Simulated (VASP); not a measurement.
# MgO2 (Pa-3) in VASP: further runs, part 2 of 2

VASP 6.6.1. The steps go on from the part before.

## (4) Single point, r2SCAN (10.36 Å³/atom)

This run uses another cell than the first one, of 10.36 Å³/atom.

File POSCAR:

```
MgO2
1.0
    4.9902210534      0.0000000000      0.0000000000
    0.0000000000      4.9902210534      0.0000000000
    0.0000000000      0.0000000000      4.9902210534
Mg O
4 8
Direct
    0.0000000000      0.5000000000      0.5000000000
    0.5000000000      0.5000000000      0.0000000000
    0.5000000000      0.0000000000      0.5000000000
    0.0000000000      0.0000000000      0.0000000000
    0.4128944265      0.0871055735      0.9128944265
    0.0871055735      0.9128944265      0.4128944265
    0.9128944265      0.4128944265      0.0871055735
    0.5871055735      0.5871055735      0.5871055735
    0.4128944265      0.4128944265      0.4128944265
    0.0871055735      0.5871055735      0.9128944265
    0.9128944265      0.0871055735      0.5871055735
    0.5871055735      0.9128944265      0.0871055735
```

File INCAR.step1:

```
ALGO = Normal
EDIFF = 1E-4
ENCUT = 520
GGA = PE
ISMEAR = 0
LASPH = True
LCHARG = False
LREAL = False
LWAVE = True
NBANDS = 40
NELM = 80
PREC = Accurate
SIGMA = 0.02
```

File INCAR.step2:

```
ALGO = Normal
EDIFF = 1E-6
ENCUT = 520
ISIF = 2
ISMEAR = 0
ISTART = 1
LASPH = True
LCHARG = False
LMIXTAU = True
LREAL = False
LWAVE = False
METAGGA = R2SCAN
NBANDS = 40
NELM = 80
PREC = Accurate
SIGMA = 0.02
```

File KPOINTS:

```
k-points
0
Gamma
  6 6 6
```

Potentials or basis: VASP PAW PBE potentials, release 64 (Mg, O).

The run is started by

```sh
> cat potpaw_PBE.64/Mg/POTCAR potpaw_PBE.64/O/POTCAR > POTCAR
> cp INCAR.step1 INCAR
> mpirun -np 1 vasp_std > vasp.out
> cp INCAR.step2 INCAR
> mpirun -np 1 vasp_std > vasp.out
```

OUTCAR:

```text
EDIFF = 1E-6
   ENCUT = 520
   ISIF = 2
   ISMEAR = 0
   ISTART = 1
   LASPH = True
   LREAL = False
   METAGGA = R2SCAN
   NELM = 80
   PREC = Accurate

 ion  position               nearest neighbor table
   1  0.000  0.500  0.500-   6 2.15   7 2.15   8 2.15   9 2.15  10 2.15  11 2.15   2 3.53   3 3.53
                             4 3.53   2 3.53   4 3.53   3 3.53   4 3.53   4 3.53   2 3.53   3 3.53
   2  0.500  0.500  0.000-   5 2.15   7 2.15   8 2.15   9 2.15  10 2.15  12 2.15   1 3.53   3 3.53
                             4 3.53   1 3.53   3 3.53   3 3.53   4 3.53   3 3.53   1 3.53   4 3.53
   3  0.500  0.000  0.500-   5 2.15   6 2.15   8 2.15   9 2.15  11 2.15  12 2.15   1 3.53   2 3.53
                             4 3.53   2 3.53   4 3.53   1 3.53   2 3.53   2 3.53   1 3.53   4 3.53
   4  0.000  0.000  0.000-   5 2.15   6 2.15   7 2.15  10 2.15  11 2.15  12 2.15   1 3.53   2 3.53
                             3 3.53   1 3.53   3 3.53   1 3.53   2 3.53   1 3.53   2 3.53   3 3.53
   5  0.413  0.087  0.913-  12 1.51   3 2.15   4 2.15   2 2.15
   6  0.087  0.913  0.413-  11 1.51   3 2.15   4 2.15   1 2.15
   7  0.913  0.413  0.087-  10 1.51   2 2.15   4 2.15   1 2.15
   8  0.587  0.587  0.587-   9 1.51   2 2.15   3 2.15   1 2.15
[... 1250 lines left out ...]

  FORCE on cell =-STRESS in cart. coord.  units (eV):
  Direction    XX          YY          ZZ          XY          YZ          ZX
  --------------------------------------------------------------------------------------
  -------------------------------------------------------------------------------------
  Total       -8.8428993     -8.8428993     -8.8428993      0.0000000      0.0000000     -0.0000000
  in kB     -114.0107785   -114.0107785   -114.0107785      0.0000000      0.0000000     -0.0000000
  external PRESSURE =    -114.0107785 kB  Pullay stress =       0.0000000 kB

 VOLUME and BASIS-vectors are now :
 -----------------------------------------------------------------------------
  energy-cutoff  :      520.00
  volume of cell :      124.27
      direct lattice vectors                 reciprocal lattice vectors
     4.990221053  0.000000000  0.000000000     0.200391924  0.000000000  0.000000000
     0.000000000  4.990221053  0.000000000     0.000000000  0.200391924  0.000000000
     0.000000000  0.000000000  4.990221053     0.000000000  0.000000000  0.200391924

 POSITION                                       TOTAL-FORCE (eV/Angst)
 -----------------------------------------------------------------------------------
      0.00000      2.49511      2.49511         0.000000     -0.000000      0.000000
      2.49511      2.49511      0.00000         0.000000     -0.000000      0.000000
      2.49511      0.00000      2.49511         0.000000     -0.000000      0.000000
      0.00000      0.00000      0.00000         0.000000     -0.000000      0.000000
      2.06043      0.43468      4.55554        -0.144607      0.144607     -0.144607
      0.43468      4.55554      2.06043         0.144607     -0.144607     -0.144607
      4.55554      2.06043      0.43468        -0.144607     -0.144607      0.144607
      2.92979      2.92979      2.92979         0.144607      0.144607      0.144607
      2.06043      2.06043      2.06043        -0.144607     -0.144607     -0.144607
      0.43468      2.92979      4.55554         0.144607      0.144607     -0.144607
      4.55554      0.43468      2.92979        -0.144607      0.144607      0.144607
      2.92979      4.55554      0.43468         0.144607     -0.144607      0.144607
 -----------------------------------------------------------------------------------
    total drift:                                0.000000      0.000000     -0.000000

  FREE ENERGIE OF THE ION-ELECTRON SYSTEM (eV)
  ---------------------------------------------------
  free  energy   TOTEN  =       -86.8613664479 eV

  energy  without entropy=      -86.8613664479  energy(sigma->0) =      -86.86136645
```

It took 5.2 min on 1 thread of Intel Xeon Platinum 8488C (Sapphire Rapids), shared host; peak memory 0.3 GiB.

Results:

- Free energy: -86.8614 eV
- Pressure: -11.4 GPa
- Largest force: 0.250 eV/Å
- Band gap on the k mesh: 4.35 eV (least direct gap 4.45 eV)

Forces in eV/Å, atoms in the order of the input:
```
Mg   0.000  0.000  0.000
Mg   0.000  0.000  0.000
Mg   0.000  0.000  0.000
Mg   0.000  0.000  0.000
O   -0.145  0.145 -0.145
O    0.145 -0.145 -0.145
O   -0.145 -0.145  0.145
O    0.145  0.145  0.145
O   -0.145 -0.145 -0.145
O    0.145  0.145 -0.145
O   -0.145  0.145  0.145
O    0.145 -0.145  0.145
```

Caveat: the cell stands under tension; the PAW data sets were made with another functional, which shifts forces and pressure a little. A k mesh can miss the band edges.

## (5) Overview

```tsv
cell	gap on the mesh (eV)	pressure (GPa)	largest force (eV/Å)
a = 4.882 Å, 12 atoms, atomic positions A	4.57	-4.3	0.27
a = 4.929 Å, 12 atoms, atomic positions B	4.47	-7.7	0.26
a = 4.990 Å, 12 atoms, atomic positions C	4.35	-11.4	0.25
```

Alike in all rows: task single point; level r2SCAN; potentials or basis VASP PAW PBE potentials, release 64 (Mg, O); no spin polarisation; k mesh 6 × 6 × 6; cutoff (eV) 520; smearing gaussian 0.02 eV.

Caveats: the cell stands under tension; the PAW data sets were made with another functional, which shifts forces and pressure a little.

Absolute energies hang on the potentials; compare differences alone.
